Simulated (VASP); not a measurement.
# As: relaxation of cell and atoms with r2SCAN

As:

```xyz
8
Lattice="5.4316 0.0000 0.0000 0.0000 5.4316 0.0000 0.0000 0.0000 5.4316" Properties=species:S:1:pos:R:3 pbc="T T T"
As    2.7158    2.7158    2.7158
As    0.0000    0.0000    0.0000
As    1.3579    0.0000    2.7158
As    2.7158    1.3579    0.0000
As    2.7158    4.0737    0.0000
As    4.0737    0.0000    2.7158
As    0.0000    2.7158    4.0737
As    0.0000    2.7158    1.3579
```

* Program: VASP 6.6.1
* Task: relaxation of cell and atoms
* Functional: r2SCAN
* Potentials or basis: VASP PAW PBE potentials, release 64 (As)
* Cutoff: 600 eV
* k mesh: 8 × 8 × 8
* Occupations: gaussian, width 0.1 eV
* Spin: no spin polarisation
* Dipole correction: no
* Further INCAR settings: ALGO = Normal; EDIFF = 1e-06; IBRION = 2; EDIFFG = -0.01; NSW = 100; ISIF = 3

- Relaxed volume: 19.39 Å³/atom
- Relaxed cell: a = 5.373 Å, b = 5.373 Å, c = 5.373 Å, α = 90.00°, β = 90.00°, γ = 90.00°
- Space group after relaxing (to 0.1 Å): Pm-3n (No. 223)
- Energy gained by relaxing: 5.0 meV/atom
- Ionic steps: 3
- Pressure after relaxing: 0.0 GPa
- Band gap on the k mesh: zero (bands 20 and 21 overlap by 0.98 eV)

The path:
```csv
step,energy change (eV),largest force (eV/Å),pressure (GPa),volume (Å³)
1,0.0000,0.0000,-2.42,160.24
2,-0.0346,0.0000,0.95,153.34
3,-0.0398,0.0000,0.00,155.12
```

Final structure:
```
As
1.0
     5.37305    0.00000    0.00000
     0.00000    5.37305    0.00000
     0.00000    0.00000    5.37305
As
8
Cartesian
  2.6865 2.6865 2.6865
  0.0000 0.0000 0.0000
  1.3433 0.0000 2.6865
  2.6865 1.3433 0.0000
  2.6865 4.0298 0.0000
  4.0298 0.0000 2.6865
  0.0000 2.6865 4.0298
  0.0000 2.6865 1.3433
```

Levels at points of the mesh, in eV from the Fermi level:
| k point | band 17 | band 18 | band 19 | band 20 | band 21 | band 22 | band 23 | band 24 |
| --- | --- | --- | --- | --- | --- | --- | --- | --- |
| (0.00, 0.00, 0.00) | -2.70 | -1.93 | -1.93 | -1.93 | 0.97 | 0.97 | 0.97 | 1.51 |
| (0.50, 0.00, 0.00) | -1.53 | -1.53 | -0.83 | -0.83 | 0.34 | 0.34 | 1.32 | 1.32 |
| (0.50, 0.50, 0.00) | -1.53 | -1.53 | -0.67 | -0.26 | 0.46 | 0.68 | 1.36 | 1.36 |
| (0.50, 0.50, 0.50) | 0.05 | 0.05 | 0.05 | 0.05 | 0.05 | 0.05 | 0.12 | 0.12 |

Wall time 11 min on 1 thread of Intel(R) Xeon(R) 6975P-C (Granite Rapids), on a shared host, peak memory 0.43 GiB.

Caveat: the highest band is partly filled, so the run has too few bands; the PAW data sets were made with another functional, which shifts forces and pressure a little.
